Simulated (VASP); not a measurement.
Input of a VASP 6.6.1 run:

INCAR

```
SYSTEM = Cd
  PREC = Accurate
  ENCUT = 520
  EDIFF = 1E-7
  ISMEAR = 0
  SIGMA = 0.03
  LREAL = .FALSE.
  LASPH = .TRUE.
  NELM = 100
  ALGO = Normal
  ISIF = 2
  LWAVE = .FALSE.
  LCHARG = .FALSE.
  GGA = PE
  NBANDS = 19
```

Contents of KPOINTS:

```
Automatic mesh
0
G
  12 12 6
  0 0 0
```

The input POSCAR:

```
Cd
1.0
    3.0007103730      0.0000000000      0.0000000000
   -1.5003551865      2.5986914124      0.0000000000
    0.0000000000      0.0000000000      5.9261569577
Cd
2
Direct
    0.3333333333      0.6666666667      0.2500000000
    0.6666666667      0.3333333333      0.7500000000
```

Potentials or basis: VASP PAW PBE potentials, release 64 (Cd).

Run with:

```sh
$ cat potpaw_PBE.64/Cd/POTCAR > POTCAR
$ mpirun -np 1 vasp_std > vasp.out
```

(1) What does it give for the band gap on the k mesh?

(2) Estimate the pressure.

Answers

(1) zero (bands 12 and 13 overlap by 4.11 eV).

(2) 0.2 GPa.

Run time: the PBE single point behind this (2 atoms in its input) took 38 s on one MPI rank of Intel Xeon Platinum 8259CL (Skylake/Cascade Lake). The host was shared with other jobs.
